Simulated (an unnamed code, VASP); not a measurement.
## ZnS in VASP and in the unnamed code

The input POSCAR:

```
ZnS
1.0
    3.8067217484      0.0000000000      0.0000000000
   -1.9033608742      3.2967177392      0.0000000000
    0.0000000000      0.0000000000      6.2457351519
Zn S
2 2
Direct
    0.3333333333      0.6666666667      0.0053880718
    0.6666666667      0.3333333333      0.5053880718
    0.3333333333      0.6666666667      0.3796119282
    0.6666666667      0.3333333333      0.8796119282
```

INCAR.step1

```
SYSTEM = ZnS
PREC = Accurate
ENCUT = 520
ISMEAR = 0
SIGMA = 0.05
LREAL = .FALSE.
LASPH = .TRUE.
NELM = 60
NBANDS = 26
GGA = PE
ALGO = Normal
EDIFF = 1E-4
LWAVE = .TRUE.
LCHARG = .FALSE.
```

Contents of INCAR.step2:

```
SYSTEM = ZnS
PREC = Accurate
ENCUT = 520
EDIFF = 1E-6
ISMEAR = 0
SIGMA = 0.05
LREAL = .FALSE.
LASPH = .TRUE.
NELM = 60
ALGO = Normal
ISIF = 2
LWAVE = .FALSE.
LCHARG = .TRUE.
METAGGA = R2SCAN
LMIXTAU = .TRUE.
LELF = .TRUE.
LVHAR = .TRUE.
NBANDS = 26
ISTART = 1
```

File KPOINTS:

```
regular mesh
0
G
  6 6 4
  0 0 0
```

Input for the unnamed code:

```yaml
crystal:
  lattice:
    - [3.8067217484, 0.0, 0.0]
    - [-1.9033608742, 3.2967177392, 0.0]
    - [0.0, 0.0, 6.2457351519]
  atoms:
    - { symbol: Zn, position: [0.3333333333, 0.6666666667, 0.0053880718] }
    - { symbol: Zn, position: [0.6666666667, 0.3333333333, 0.5053880718] }
    - { symbol: S, position: [0.3333333333, 0.6666666667, 0.3796119282] }
    - { symbol: S, position: [0.6666666667, 0.3333333333, 0.8796119282] }
basis:
  ecutwfc: 500
kpoints:
  mp_grid: { grid: [6, 6, 4] }
hamiltonian:
  xc: r2scan
scf:
  occupations: { method: gaussian, width: 0.05 }
output:
  forces: true
  stress: true
  eigenvalues: true
```

Alike in both runs: task single point; functional r2SCAN; k mesh 6 × 6 × 4; occupations gaussian, width 0.05 eV; no spin polarisation.

|  | VASP | unnamed code |
| --- | --- | --- |
| version | VASP 6.6.1 | unnamed code |
| potentials or method | VASP PAW PBE potentials, release 64 (Zn, S) | scalar-relativistic, plane waves, PAW |
| plane-wave cutoff (eV) | 520 | 500 |
| valence electrons in the cell | 36 | 36 |

VASP gave:

- gap on the k mesh at the Fermi level (eV): 2.79
- least direct gap on the mesh (eV): 2.79
- pressure (GPa): 0.0

Q: What did the unnamed code give for the same quantities?

A: gap on the k mesh at the Fermi level (eV): 2.78; least direct gap on the mesh (eV): 2.78; pressure (GPa): 0.0.

VASP's potentials were made for PBE, not for r2SCAN. The functional is the same, so the differences come from potentials, cutoffs and numerics.

How long it took:

- unnamed code: 7.4 s of wall time on 1 thread of an Intel Xeon at 2.7 GHz, started by `dft run input.yaml --threads 1 --pin off --max-ram 2560MiB --backend cpu --events-out ev --progress --plain --runs-dir out`.

Each time is that of a single run on a host shared with other jobs, which can slow it. A time includes anything else that the run computed. The unnamed code was a development build.
